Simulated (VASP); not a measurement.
# Si3N4 (P31c) in VASP: further runs, part 4 of 4

VASP 6.6.1.

### Step 5. Electric field gradients, r2SCAN

POSCAR

```
Si3N4
1.0
    7.7809000000      0.0000000000      0.0000000000
   -3.8904500000      6.7384570643      0.0000000000
    0.0000000000      0.0000000000      5.6407000000
Si N
12 16
Direct
    0.0823732094      0.5119633401      0.6902919565
    0.4880366599      0.5704098692      0.6902919565
    0.4295901308      0.9176267906      0.6902919565
    0.5119633401      0.0823732094      0.1902919565
    0.5704098692      0.4880366599      0.1902919565
    0.9176267906      0.4295901308      0.1902919565
    0.2535280066      0.1675064803      0.4829396641
    0.8324935197      0.0860215263      0.4829396641
    0.9139784737      0.7464719934      0.4829396641
    0.1675064803      0.2535280066      0.9829396641
    0.0860215263      0.8324935197      0.9829396641
    0.7464719934      0.9139784737      0.9829396641
    0.0000000000      0.0000000000      0.4837973429
    0.0000000000      0.0000000000     -0.0162026571
    0.3333333333      0.6666666667      0.6328892102
    0.6666666667      0.3333333333      0.1328892102
    0.6556871403      0.6101016684      0.4631328474
    0.3898983316      0.0455854719      0.4631328474
    0.9544145281      0.3443128597      0.4631328474
    0.6101016684      0.6556871403      0.9631328474
    0.0455854719      0.3898983316      0.9631328474
    0.3443128597      0.9544145281      0.9631328474
    0.3154738124      0.3187076324      0.7295400144
    0.6812923676      0.9967661800      0.7295400144
    0.0032338200      0.6845261876      0.7295400144
    0.3187076324      0.3154738124      0.2295400144
    0.9967661800      0.6812923676      0.2295400144
    0.6845261876      0.0032338200      0.2295400144
```

INCAR.step1

```
SYSTEM = Si3N4
PREC     = Accurate       ! precision mode
ENCUT    = 520            ! plane-wave cutoff, eV
ISMEAR   = -1             ! smearing method
SIGMA    = 0.02           ! smearing width, eV
LREAL    = Auto         
LASPH    = .True.         ! aspherical terms in the spheres
NELM     = 100            ! most SCF steps
NBANDS   = 84             ! bands
GGA      = PE             ! functional
ALGO     = Normal         ! electronic algorithm
EDIFF    = 1E-4           ! SCF threshold, eV
LWAVE    = .True.         ! write WAVECAR
LCHARG   = .False.        ! write CHGCAR
```

INCAR.step2

```
SYSTEM = Si3N4
PREC     = Accurate       ! precision mode
ENCUT    = 520            ! plane-wave cutoff, eV
EDIFF    = 1E-8           ! SCF threshold, eV
ISMEAR   = -1             ! smearing method
SIGMA    = 0.02           ! smearing width, eV
LREAL    = Auto         
LASPH    = .True.         ! aspherical terms in the spheres
NELM     = 100            ! most SCF steps
ALGO     = Normal         ! electronic algorithm
ISIF     = 2              ! what is computed and relaxed
LWAVE    = .False.        ! write WAVECAR
LCHARG   = .False.        ! write CHGCAR
METAGGA  = R2SCAN         ! meta-GGA
LMIXTAU  = .True.       
LEFG     = .True.       
NBANDS   = 84             ! bands
ISTART   = 1
```

KPOINTS

```
regular mesh
0
Gamma
  4 4 4
  0 0 0
```

Potentials or basis: VASP PAW PBE potentials, release 64 (Si, N).

The run is started by

```sh
$ cat potpaw_PBE.64/Si/POTCAR potpaw_PBE.64/N/POTCAR > POTCAR
$ cp INCAR.step1 INCAR
$ mpirun -np 1 vasp_std > vasp.out
$ cp INCAR.step2 INCAR
$ mpirun -np 1 vasp_std > vasp.out
```

OUTCAR:

```text
SYSTEM = Si3N4
   PREC = Accurate
   ENCUT = 520
   EDIFF = 1E-8
   ISMEAR = -1
   LREAL = Auto
   LASPH = .True.
   NELM = 100
   ISIF = 2
   METAGGA = R2SCAN
   ISTART = 1

 ion  position               nearest neighbor table
   1  0.082  0.512  0.690-  15 1.74  19 1.74  25 1.75  21 1.76  10 2.92   3 2.96   2 2.96   9 2.97
                            11 2.98   6 3.03   6 3.03   8 3.11
   2  0.488  0.570  0.690-  15 1.74  17 1.74  23 1.75  20 1.76  12 2.92   3 2.96   1 2.96   7 2.97
                            10 2.98   5 3.03   5 3.03   9 3.11
   3  0.430  0.918  0.690-  15 1.74  18 1.74  24 1.75  22 1.76  11 2.92   1 2.96   2 2.96   8 2.97
                            12 2.98   4 3.03   4 3.03   7 3.11
   4  0.512  0.082  0.190-  16 1.74  22 1.74  28 1.75  18 1.76   7 2.92   5 2.96   6 2.96  12 2.97
                             8 2.98   3 3.03   3 3.03  11 3.11
   5  0.570  0.488  0.190-  16 1.74  20 1.74  26 1.75  17 1.76   9 2.92   4 2.96   6 2.96  10 2.97
                             7 2.98   2 3.03   2 3.03  12 3.11
   6  0.918  0.430  0.190-  16 1.74  21 1.74  27 1.75  19 1.76   8 2.92   4 2.96   5 2.96  11 2.97
                             9 2.98   1 3.03   1 3.03  10 3.11
   7  0.254  0.168  0.483-  23 1.73  13 1.74  26 1.74  18 1.74   4 2.92   2 2.97   5 2.98   9 3.01
                             8 3.01  10 3.05  10 3.05   3 3.11
   8  0.832  0.086  0.483-  24 1.73  13 1.74  28 1.74  19 1.74   6 2.92   3 2.97   4 2.98   9 3.01
                             7 3.01  12 3.05  12 3.05   1 3.11
   9  0.914  0.746  0.483-  25 1.73  13 1.74  27 1.74  17 1.74   5 2.92   1 2.97   6 2.98   7 3.01
[... 9 lines left out ...]
  15  0.333  0.667  0.633-   3 1.74   1 1.74   2 1.74
  16  0.667  0.333  0.133-   6 1.74   4 1.74   5 1.74
  17  0.656  0.610  0.463-   2 1.74   9 1.74   5 1.76
  18  0.390  0.046  0.463-   3 1.74   7 1.74   4 1.76
[... 8 lines left out ...]
  27  0.997  0.681  0.230-  11 1.73   9 1.74   6 1.75
  28  0.685  0.003  0.230-  12 1.73   8 1.74   4 1.75

  LATTYP: Found a hexagonal cell.
[... 1275 lines left out ...]
     7.780900000  0.000000000  0.000000000     0.128519837  0.074200963  0.000000000
    -3.890450000  6.738457064  0.000000000     0.000000000  0.148401925  0.000000000
     0.000000000  0.000000000  5.640700000     0.000000000  0.000000000  0.177282961

 POSITION                                       TOTAL-FORCE (eV/Angst)
 -----------------------------------------------------------------------------------
     -1.35083      3.44984      3.89373        -0.082078      0.068791      0.005851
      1.57821      3.84368      3.89373        -0.018536     -0.105478      0.005851
     -0.22738      6.18339      3.89373         0.100614      0.036686      0.005851
      3.66307      0.55507      1.07338         0.100614     -0.036686      0.005851
      2.53962      3.28861      1.07338        -0.082078     -0.068791      0.005851
      5.46866      2.89477      1.07338        -0.018536      0.105478      0.005851
[... 20 lines left out ...]
      5.10520      4.59086      1.29477        -0.068947     -0.007405     -0.049195
      5.31365      0.02179      1.29477         0.028061      0.063413     -0.049195
 -----------------------------------------------------------------------------------
    total drift:                               -0.000005     -0.000009      0.007017

  FREE ENERGIE OF THE ION-ELECTRON SYSTEM (eV)
  ---------------------------------------------------
  free  energy   TOTEN  =      -288.2155122141 eV

  energy  without entropy=     -288.2155122140  energy(sigma->0) =     -288.21551221

 Electric field gradients (V/A^2)
---------------------------------------------------------------------
 ion       V_xx      V_yy      V_zz      V_xy      V_xz      V_yz
---------------------------------------------------------------------
   1       5.864    -6.640     0.775   -12.314     1.200    -4.795
   2     -14.178    13.403     0.775     0.743     3.553     3.437
   3       7.151    -7.926     0.775    11.571    -4.753     1.358
   4       7.151    -7.926     0.775   -11.571    -4.753    -1.358
   5       5.864    -6.639     0.775    12.314     1.200     4.795
   6     -14.178    13.403     0.775    -0.743     3.553    -3.437
[... 20 lines left out ...]
  27     -26.585    13.313    13.272   -15.963   -22.444    -6.636
  28      17.163   -30.436    13.272    -9.296     5.475    22.755
---------------------------------------------------------------------

 Electric field gradients after diagonalization (V/A^2)
 (convention: |V_zz| > |V_xx| > |V_yy|)
----------------------------------------------------------------------
 ion       V_xx      V_yy      V_zz     asymmetry (V_yy - V_xx)/ V_zz
----------------------------------------------------------------------
   1      14.369     0.610   -14.979       0.919
   2      14.369     0.610   -14.979       0.919
   3      14.369     0.610   -14.979       0.919
   4      14.369     0.610   -14.979       0.919
   5      14.369     0.610   -14.979       0.919
   6      14.369     0.610   -14.979       0.919
[... 20 lines left out ...]
  27      23.405    18.659   -42.064       0.113
  28      23.405    18.660   -42.064       0.113
----------------------------------------------------------------------

           NMR quadrupolar parameters

 Cq : quadrupolar parameter    Cq=e*Q*V_zz/h
 eta: asymmetry parameters     (V_yy - V_xx)/ V_zz
 Q  : nuclear electric quadrupole moment in mb (millibarn)
----------------------------------------------------------------------
 ion       Cq(MHz)       eta       Q (mb)
----------------------------------------------------------------------
   1      -0.036       0.919       1.000
   2      -0.036       0.919       1.000
   3      -0.036       0.919       1.000
   4      -0.036       0.919       1.000
   5      -0.036       0.919       1.000
   6      -0.036       0.919       1.000
[... 20 lines left out ...]
  27      -0.102       0.113       1.000
  28      -0.102       0.113       1.000
----------------------------------------------------------------------
```

Run time: 24 min. Hardware: 1 thread of AMD EPYC 9R45 (Zen 5), shared host; peak memory 0.49 GiB.

Results:

```yaml
Free_energy: -288.2155 eV
Pressure: -3.1 GPa
Largest_force: 0.176 eV/Å
Band_gap_on_the_k_mesh: 5.29 eV, indirect (least direct gap 5.35 eV)
```

Forces in eV/Å, atoms in the order of the input:
```
Si  -0.082  0.069  0.006
Si  -0.019 -0.105  0.006
Si   0.101  0.037  0.006
Si   0.101 -0.037  0.006
Si  -0.082 -0.069  0.006
Si  -0.019  0.105  0.006
Si  -0.018  0.035  0.006
Si  -0.022 -0.034  0.006
Si   0.040 -0.002  0.006
Si   0.040  0.002  0.006
Si  -0.018 -0.035  0.006
Si  -0.022  0.034  0.006
N    0.000  0.000 -0.002
N    0.000  0.000 -0.002
N    0.000  0.000  0.176
N    0.000  0.000  0.176
N    0.029 -0.014 -0.020
N   -0.002  0.032 -0.020
N   -0.027 -0.018 -0.020
N   -0.027  0.018 -0.020
N    0.029  0.014 -0.020
N   -0.002 -0.032 -0.020
N   -0.069  0.007 -0.049
N    0.028 -0.063 -0.049
N    0.041  0.056 -0.049
N    0.041 -0.056 -0.049
N   -0.069 -0.007 -0.049
N    0.028  0.063 -0.049
```

Electric field gradients, principal values (V/Å²):
```tsv
atom	least	middle	greatest (by size)
1 Si	0.610	14.369	-14.979
2 Si	0.610	14.369	-14.979
3 Si	0.610	14.369	-14.979
4 Si	0.610	14.369	-14.979
5 Si	0.610	14.369	-14.979
6 Si	0.610	14.369	-14.979
7 Si	-1.307	-7.691	8.998
8 Si	-1.307	-7.691	8.998
9 Si	-1.307	-7.692	8.998
10 Si	-1.307	-7.691	8.998
11 Si	-1.307	-7.691	8.998
12 Si	-1.307	-7.692	8.998
13 N	26.950	26.952	-53.902
14 N	26.950	26.952	-53.902
15 N	17.476	17.478	-34.954
16 N	17.476	17.478	-34.954
17 N	19.095	23.983	-43.079
18 N	19.096	23.983	-43.080
19 N	19.096	23.983	-43.079
20 N	19.095	23.983	-43.079
21 N	19.096	23.983	-43.080
22 N	19.096	23.983	-43.079
23 N	18.659	23.405	-42.063
24 N	18.659	23.405	-42.064
25 N	18.660	23.405	-42.064
26 N	18.659	23.405	-42.063
27 N	18.659	23.405	-42.064
28 N	18.660	23.405	-42.064
```

Caveat: without QUAD_EFG the Cq values of the log hold for a quadrupole moment of 1 mb, not for the nuclei; the PAW data sets were made with another functional, which shifts forces and pressure a little. A k mesh can miss the band edges.

### Step 6. Summary

```tsv
level	k mesh	gap on the mesh (eV)	pressure (GPa)	largest force (eV/Å)
PBE	4 × 4 × 5	4.85	3.5	1.95
r2SCAN	4 × 4 × 5	5.29	-3.1	0.18
PBE	4 × 4 × 4	4.85	3.5	1.95
r2SCAN	4 × 4 × 4	5.29	-3.1	0.18
```

Alike in all rows: task electric field gradients; potentials or basis VASP PAW PBE potentials, release 64 (Si, N); no spin polarisation; cell as given; cutoff (eV) 520; smearing fermi-dirac 0.02 eV.

On the cell as given the gap runs from 4.85 eV (PBE) to 5.29 eV (r2SCAN); the meshes differ, which moves gaps too. The pressure there spans -3.1 GPa (r2SCAN) to 3.5 GPa (PBE); a positive pressure means that this level wants a larger cell, a negative one a smaller.

Caveats: forces of over 1 eV/Å act on the atoms, so gaps and moduli don't describe the material at rest (some runs); the PAW data sets were made with another functional, which shifts forces and pressure a little (some runs).

Total energies depend on the potentials used, so only differences within one code and one set of settings carry meaning.
